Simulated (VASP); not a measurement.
# Ge (Fd-3m) in VASP: further runs

The runs below take Ge through single point, relaxation of cell and atoms, with PBEsol.

Program: VASP 6.6.1. These are calculated values, not measurements. Logs are shortened: lines on timing, memory, paths and dates and some standing lists are left out, and cuts for length are marked.

**Measured values to compare with.**

From “Electronic and optical properties of SixGe1-x-ySny alloys lattice-matched to Ge”, 2021, arxiv:2109.02782, for a bulk crystal of Ge at 293 K: band gap 0.666 eV (indirect).

The runs below are set against these values where they give the same quantity.

### Step 1. The cell of the first run

The structure is cubic, space group Fd-3m (No. 227). Conventional cell: a = 5.676 Å, b = 5.676 Å, c = 5.676 Å, α = 90.00°, β = 90.00°, γ = 90.00°. Within 3.2 Å of Ge (site symmetry -43m) lie 4 Ge at 2.46 Å.

### Step 2. Single point, PBEsol

The input, INCAR:

```
  ALGO = Normal
  EDIFF = 1E-6
  ENCUT = 500
  GGA = PS
  GGA_COMPAT = F
  ISIF = 2
  ISMEAR = 0
  LASPH = T
  LCHARG = F
  LREAL = F
  LWAVE = F
  NBANDS = 21
  NELM = 120
  PREC = Accurate
  SIGMA = 0.1
```

The input, KPOINTS:

```
k-points
0
Gamma
  12 12 12
```

The input, POSCAR:

```
Ge
1.0
    0.0000000000      2.8378441763      2.8378441763
    2.8378441763      0.0000000000      2.8378441763
    2.8378441763      2.8378441763      0.0000000000
Ge
2
Direct
    0.5000000000      0.5000000000      0.5000000000
    0.7500000000      0.7500000000      0.7500000000
```

Potentials or basis: VASP PAW PBE potentials, release 64 (Ge_d).

Command:

```console
$ cat potpaw_PBE.64/Ge_d/POTCAR > POTCAR
$ mpirun -np 1 vasp_std > vasp.out
```

OUTCAR:

```text
EDIFF = 1E-6
   ENCUT = 500
   GGA = PS
   ISIF = 2
   ISMEAR = 0
   LASPH = T
   LREAL = F
   NELM = 120
   PREC = Accurate

 ion  position               nearest neighbor table
   1  0.500  0.500  0.500-   2 2.46   2 2.46   2 2.46   2 2.46
   2  0.750  0.750  0.750-   1 2.46   1 2.46   1 2.46   1 2.46

  LATTYP: Found a face centered cubic cell.
 ALAT       =     5.6756883526

  Lattice vectors:

 A1 = (   0.0000000000,   2.8378441763,   2.8378441763)
 A2 = (   2.8378441763,   0.0000000000,   2.8378441763)
 A3 = (   2.8378441763,   2.8378441763,   0.0000000000)

Analysis of symmetry for initial positions (statically):
=====================================================================
 Subroutine PRICEL returns:
 Original cell was already a primitive cell.

 Routine SETGRP: Setting up the symmetry group for a
 face centered cubic supercell.

 Subroutine GETGRP returns: Found 48 space group operations
 (whereof 24 operations were pure point group operations)
 out of a pool of 48 trial point group operations.

The static configuration has the point symmetry T_d .
 The point group associated with its full space group is O_h .

Analysis of symmetry for dynamics (positions and initial velocities):
=====================================================================
 Subroutine PRICEL returns:
 Original cell was already a primitive cell.

 Routine SETGRP: Setting up the symmetry group for a
 face centered cubic supercell.

 Subroutine GETGRP returns: Found 48 space group operations
 (whereof 24 operations were pure point group operations)
 out of a pool of 48 trial point group operations.

The dynamic configuration has the point symmetry T_d .
 The point group associated with its full space group is O_h .

 Subroutine INISYM returns: Found 48 space group operations
 (whereof 24 operations are pure point group operations),
 and found     1 'primitive' translations

----------------------------------------------------------------------------------------

                                     Primitive cell

  volume of cell :      45.7084

  direct lattice vectors                    reciprocal lattice vectors
     0.000000000  2.837844176  2.837844176    -0.176190083  0.176190083  0.176190083
     2.837844176  0.000000000  2.837844176     0.176190083 -0.176190083  0.176190083
     2.837844176  2.837844176  0.000000000     0.176190083  0.176190083 -0.176190083

  length of vectors
     4.013317722  4.013317722  4.013317722     0.305170175  0.305170175  0.305170175

  position of ions in fractional coordinates (direct lattice)
     0.500000000  0.500000000  0.500000000
     0.750000000  0.750000000  0.750000000

  ion indices of the primitive-cell ions
   primitive index   ion index
                 1           1
                 2           2

----------------------------------------------------------------------------------------

 KPOINTS: k-points

Automatic generation of k-mesh.
 Grid dimensions read from file:
 generate k-points for:   12   12   12

 Generating k-lattice:

  Cartesian coordinates                     Fractional coordinates (reciprocal lattice)
    -0.014682507  0.014682507  0.014682507     0.083333333  0.000000000  0.000000000
     0.014682507 -0.014682507  0.014682507     0.000000000  0.083333333  0.000000000
     0.014682507  0.014682507 -0.014682507     0.000000000  0.000000000  0.083333333

  Length of vectors
     0.025430848  0.025430848  0.025430848

  Shift w.r.t. Gamma in fractional coordinates (k-lattice)
     0.000000000  0.000000000  0.000000000

 Subroutine IBZKPT returns following result:
 ===========================================

 Found     72 irreducible k-points:

 Following reciprocal coordinates:
            Coordinates               Weight
  0.000000  0.000000  0.000000      1.000000
  0.083333  0.000000  0.000000      8.000000
  0.166667  0.000000  0.000000      8.000000
  0.250000  0.000000  0.000000      8.000000
  0.333333  0.000000  0.000000      8.000000
  0.416667  0.000000  0.000000      8.000000
[... 16 lines left out ...]
  0.500000  0.166667  0.000000     24.000000
 -0.416667  0.166667  0.000000     24.000000
 [... further k-points ...]
   k-points           NKPTS =     72   k-points in BZ     NKDIM =     72   number of bands    NBANDS=     21
   number of dos      NEDOS =    301   number of ions     NIONS =      2
   total plane-waves  NPLWV =  27000
   dimension x,y,z NGX =    30 NGY =   30 NGZ =   30
   dimension x,y,z NGXF=    60 NGYF=   60 NGZF=   60
   ions per type =               2
   NGX,Y,Z   is equivalent  to a cutoff of  12.43, 12.43, 12.43 a.u.
   NGXF,Y,Z  is equivalent  to a cutoff of  24.85, 24.85, 24.85 a.u.
 SYSTEM =  unknown system
   PREC   = accura    normal or accurate (medium, high low for compatibility)
   ISTART =      0    job   : 0-new  1-cont  2-samecut
   ICHARG =      2    charge: 1-file 2-atom 10-const
   ISPIN  =      1    spin polarized calculation?
   LNONCOLLINEAR =      F non collinear calculations
   LSORBIT =      F    spin-orbit coupling
   LASPH  =      T    aspherical Exc in radial PAW
   ENCUT  =  500.0 eV  36.75 Ry    6.06 a.u.   7.32  7.32  7.32*2*pi/ulx,y,z
   NELM   =    120;   NELMIN=  2; NELMDL= -5     # of ELM steps
   EDIFF  = 0.1E-05   stopping-criterion for ELM
   LREAL  =      F    real-space projection
   EDIFFG = 0.1E-04   stopping-criterion for IOM
   NSW    =      0    number of steps for IOM
   IBRION =     -1    ionic relax: 0-MD 1-quasi-New 2-CG
   NFREE  =      0    steps in history (QN), initial steepest desc. (CG)
   ISIF   =      2    stress and relaxation
   ISYM   =      2    0-nonsym 1-usesym 2-fastsym
   POTIM  = 0.5000    time-step for ionic-motion
   TEBEG  =    0.0;   TEEND  =   0.0 temperature during run
   PSTRESS=    0.0 pullay stress
   NELECT =      28.0000    total number of electrons
   NUPDOWN=      -1.0000    fix difference up-down
   EMIN   =  10.00;   EMAX   =-10.00  energy-range for DOS
   EFERMI =   0.00;   METHOD = LEGACY
   ISMEAR =     0;   SIGMA  =   0.10  broadening in eV -4-tet -1-fermi 0-gaus
   EFERMI_NEDOS =   21; number of points for ismear=-14 and -15
   IALGO  =     38    algorithm
   IMIX   =      4    mixing-type and parameters
     AMIX     =   0.40;   BMIX     =  1.00
     AMIX_MAG =   1.60;   BMIX_MAG =  1.00
  volume/ion in A,a.u.               =      22.85       154.23
  Fermi-wavevector in a.u.,A,eV,Ry     =   1.390365  2.627410 26.301641  1.933116
  Thomas-Fermi vector in A             =   2.514307
   LORBIT       =      0    0 simple, 1 ext, 2 COOP (PROOUT), +10 PAW based schemes
   GGA     = PS    functional components
   LHFCALC =     F    Hartree Fock is set to
   AEXX    =    0.0000 exact exchange contribution
   IVDW    =     0    specifies the selected vdW correction
   LEPSILON=     F    determine dielectric tensor
   LRPA    =     F    only Hartree local field effects (RPA)
 non-spin polarized calculation
 Gauss-broadening in eV      SIGMA  =   0.10
  energy-cutoff  :      500.00
  volume of cell :       45.71
 maximum number of plane-waves:      1211
 NGX is ok and might be reduce to    30

 number of electron      28.0000014 magnetization

 Free energy of the ion-electron system (eV)
  ---------------------------------------------------
  ext. energy  EPLUGINS =         0.00000000
  ---------------------------------------------------
  free energy    TOTEN  =        -9.87352404 eV

  energy without entropy =       -9.87327250  energy(sigma->0) =       -9.87339827

 E-fermi :   4.7784     XC(G=0): -10.0840

 val. band max:        4.7695891696   @ k =   0.0000   0.0000   0.0000
 cond. band min:       4.8635649828   @ k =   0.5000   0.0000   0.0000
 fundamental gap:      0.0939758132
 Fermi energy:         4.7784140092

 k-point     1 :       0.0000    0.0000    0.0000
  band No.  band energies     occupation
      1     -19.9795      2.00000
      2     -19.9795      2.00000
      3     -19.9795      2.00000
      4     -19.9436      2.00000
      5     -19.9436      2.00000
      6     -19.7366      2.00000
[... 13 lines left out ...]
     20      14.2245      0.00000
     21      14.2245      0.00000

 k-point     2 :       0.0833    0.0000    0.0000
  band No.  band energies     occupation
      1     -19.9837      2.00000
      2     -19.9837      2.00000
      3     -19.9784      2.00000
      4     -19.9380      2.00000
      5     -19.9380      2.00000
      6     -19.7434      2.00000
[... 13 lines left out ...]
     20      13.6293      0.00000
     21      13.6293      0.00000

 k-point     3 :       0.1667    0.0000    0.0000
  band No.  band energies     occupation
      1     -19.9911      2.00000
      2     -19.9911      2.00000
      3     -19.9752      2.00000
      4     -19.9266      2.00000
      5     -19.9266      2.00000
      6     -19.7535      2.00000
[... 13 lines left out ...]
     20      13.0609      0.00000
     21      13.0609      0.00000

 k-point     4 :       0.2500    0.0000    0.0000
  band No.  band energies     occupation
      1     -19.9973      2.00000
      2     -19.9973      2.00000
      3     -19.9709      2.00000
      4     -19.9156      2.00000
      5     -19.9156      2.00000
      6     -19.7620      2.00000
[... 13 lines left out ...]
     20      13.0372      0.00000
     21      13.0372      0.00000

 k-point     5 :       0.3333    0.0000    0.0000
  band No.  band energies     occupation
      1     -20.0011      2.00000
      2     -20.0011      2.00000
      3     -19.9665      2.00000
      4     -19.9078      2.00000
      5     -19.9078      2.00000
      6     -19.7676      2.00000
[... 13 lines left out ...]
     20      13.6742      0.00000
     21      13.6742      0.00000
[... 382 lines left out ...]
     20      14.3297      0.00000
     21      14.9932      0.00000

 k-point    22 :       0.4167    0.1667    0.0000
  band No.  band energies     occupation
      1     -20.0158      2.00000
      2     -20.0034      2.00000
      3     -19.9564      2.00000
      4     -19.8980      2.00000
      5     -19.8777      2.00000
      6     -19.8133      2.00000
[... 13 lines left out ...]
     20      14.8586      0.00000
     21      15.8561      0.00000

 k-point    23 :       0.5000    0.1667    0.0000
  band No.  band energies     occupation
      1     -20.0197      2.00000
      2     -20.0069      2.00000
      3     -19.9457      2.00000
      4     -19.8893      2.00000
      5     -19.8812      2.00000
      6     -19.8065      2.00000
[... 13 lines left out ...]
     20      15.6241      0.00000
     21      15.9132      0.00000

 k-point    24 :      -0.4167    0.1667    0.0000
  band No.  band energies     occupation
      1     -20.0200      2.00000
      2     -20.0093      2.00000
      3     -19.9401      2.00000
      4     -19.8903      2.00000
      5     -19.8831      2.00000
      6     -19.7933      2.00000
[... 13 lines left out ...]
     20      14.3698      0.00000
     21      14.9447      0.00000

 [... further k-points ...]

------------------------ aborting loop because EDIFF is reached ----------------------------------------

  FORCE on cell =-STRESS in cart. coord.  units (eV):
  Direction    XX          YY          ZZ          XY          YZ          ZX
  --------------------------------------------------------------------------------------
  -------------------------------------------------------------------------------------
  Total       -0.1300426     -0.1300426     -0.1300426      0.0000000      0.0000000     -0.0000000
  in kB       -4.5582775     -4.5582775     -4.5582775      0.0000000      0.0000000     -0.0000000
  external PRESSURE =      -4.5582775 kB  Pullay stress =       0.0000000 kB

 VOLUME and BASIS-vectors are now :
 -----------------------------------------------------------------------------
  energy-cutoff  :      500.00
  volume of cell :       45.71
      direct lattice vectors                 reciprocal lattice vectors
     0.000000000  2.837844176  2.837844176    -0.176190083  0.176190083  0.176190083
     2.837844176  0.000000000  2.837844176     0.176190083 -0.176190083  0.176190083
     2.837844176  2.837844176  0.000000000     0.176190083  0.176190083 -0.176190083

 POSITION                                       TOTAL-FORCE (eV/Angst)
 -----------------------------------------------------------------------------------
      2.83784      2.83784      2.83784        -0.000000     -0.000000     -0.000000
      4.25677      4.25677      4.25677         0.000000      0.000000      0.000000
 -----------------------------------------------------------------------------------
    total drift:                                0.000000     -0.000000      0.000000

  FREE ENERGIE OF THE ION-ELECTRON SYSTEM (eV)
  ---------------------------------------------------
  free  energy   TOTEN  =        -9.8735240393 eV

  energy  without entropy=       -9.8732725018  energy(sigma->0) =       -9.87339827
```

Wall time 62 s (1 thread of Intel Xeon 8481C, shared host); peak memory 0.2 GiB.

What came out:

```
Free energy            : -9.8735 eV
Pressure               : -0.5 GPa
Band gap on the k mesh : zero (filled and empty bands touch)
```

Caveat: semilocal functionals underestimate gaps, and a narrow one can read as zero; the PAW data sets were made with another functional, which shifts forces and pressure a little.

### Step 3. Relaxation of cell and atoms, PBEsol

The input, INCAR:

```
SYSTEM = Ge
  ALGO = Normal
  EDIFF = 1E-7
  EDIFFG = -0.001
  ENCUT = 500
  GGA = PS
  GGA_COMPAT = .FALSE.
  IBRION = 2
  ISIF = 3
  ISMEAR = -1
  LASPH = .TRUE.
  LCHARG = .FALSE.
  LREAL = .FALSE.
  LWAVE = .FALSE.
  NELM = 120
  NELMIN = 4
  NSW = 80
  PREC = Accurate
  SIGMA = 0.15
```

The input, KPOINTS:

```
k-points
0
G
  12 12 12
  0 0 0
```

POSCAR is that of step 2.

Potentials or basis: VASP PAW PBE potentials, release 64 (Ge_d).

Command:

```console
$ cat potpaw_PBE.64/Ge_d/POTCAR > POTCAR
$ mpirun -np 1 vasp_std > vasp.out
```

Wall time 5.5 min (1 thread of Intel Xeon 8481C, shared host); peak memory 0.2 GiB.

The run converged. Its results:

| Quantity | Value |
| --- | --- |
| Free energy | -9.8767 eV |
| Relaxed volume | 22.83 Å³/atom |
| Relaxed cell | a = 4.012 Å, b = 4.012 Å, c = 4.012 Å, α = 60.00°, β = 60.00°, γ = 60.00° |
| Space group after relaxing (to 0.1 Å) | Fd-3m (No. 227) |
| Energy gained by relaxing | 0.0 meV/atom |
| Ionic steps | 16 |
| Pressure after relaxing | 0.0 GPa |
| Band gap on the k mesh | zero (filled and empty bands touch) |

Final structure:
```
Ge
1.0
     0.00000    2.83681    2.83681
     2.83681    0.00000    2.83681
     2.83681    2.83681    0.00000
Ge
2
Direct
  0.50000 0.50000 0.50000
  0.75000 0.75000 0.75000
```

Levels at points of the mesh, in eV from the Fermi level:
| k point | band 12 | band 13 | band 14 | band 15 | band 16 | band 17 |
| --- | --- | --- | --- | --- | --- | --- |
| (0.00, 0.00, 0.00) | -0.14 | -0.06 | -0.06 | -0.06 | 2.47 | 2.47 |
| (0.50, 0.00, 0.00) | -7.65 | -1.45 | -1.45 | 0.04 | 3.65 | 3.65 |
| (0.50, 0.50, 0.00) | -8.93 | -3.12 | -3.12 | 0.62 | 0.62 | 9.36 |

Caveat: semilocal functionals underestimate gaps, and a narrow one can read as zero; the PAW data sets were made with another functional, which shifts forces and pressure a little.

### Step 4. Comparison with measurements

Step 2. Against the measured gap of Ge, 0.666 eV (indirect; 293 K; “Electronic and optical properties of SixGe1-x-ySny alloys lattice-matched to Ge”, 2021, arxiv:2109.02782), the calculated 0.00 eV is off by -0.67 eV. 3 values of this kind are on record (0.666 to 0.807 eV); this one was drawn at random among those near their median. Spin-orbit coupling on Ge is left out. The value is that of PBEsol on a finite k mesh, which can miss the band edges, without temperature or zero-point motion. Semilocal functionals fall short of measured gaps as a rule.

The gap in the log of VASP goes by the Fermi energy; the results here count the filled bands.